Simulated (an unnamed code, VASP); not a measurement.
Two plane-wave programs on KSbF3

```
K Sb F
1.0
     4.73280    0.00000    0.00000
     0.00000    4.73280    0.00000
     0.00000    0.00000    4.73280
K Sb F
1 1 3
Cartesian
  0.0000 0.0000 0.0000
  2.3664 2.3664 2.3664
  2.3664 2.3664 0.0000
  0.0000 2.3664 2.3664
  2.3664 0.0000 2.3664
```

Alike in both runs: functional PBE; k mesh 8 × 8 × 8; occupations gaussian, width 0.1 eV; no spin polarisation.

The unnamed code relaxed the structure, and its values are those at the end. VASP's run is a single point on that final structure, the one shown.

```csv
,VASP,unnamed code
version,VASP 6.6.1,unnamed code
potentials or method,"VASP PAW PBE potentials, release 64 (K_sv, Sb, F)","scalar-relativistic, plane waves, PAW"
plane-wave cutoff (eV),520,420
valence electrons in the cell,35,45
```

|  | VASP | unnamed code | unnamed code less VASP |
| --- | --- | --- | --- |
| gap on the k mesh at the Fermi level (eV) | none | none | - |
| pressure (GPa) | -0.6 | 0.0 | +0.56 |

A gap of «none» marks a metal or a gap that the smearing closes. The functional is the same, so the differences come from potentials, cutoffs and numerics. VASP's potentials hold 35 valence electrons a cell and the unnamed code's 45, so a difference there can come from the potentials and not from the codes.

Spin-orbit coupling is off throughout.
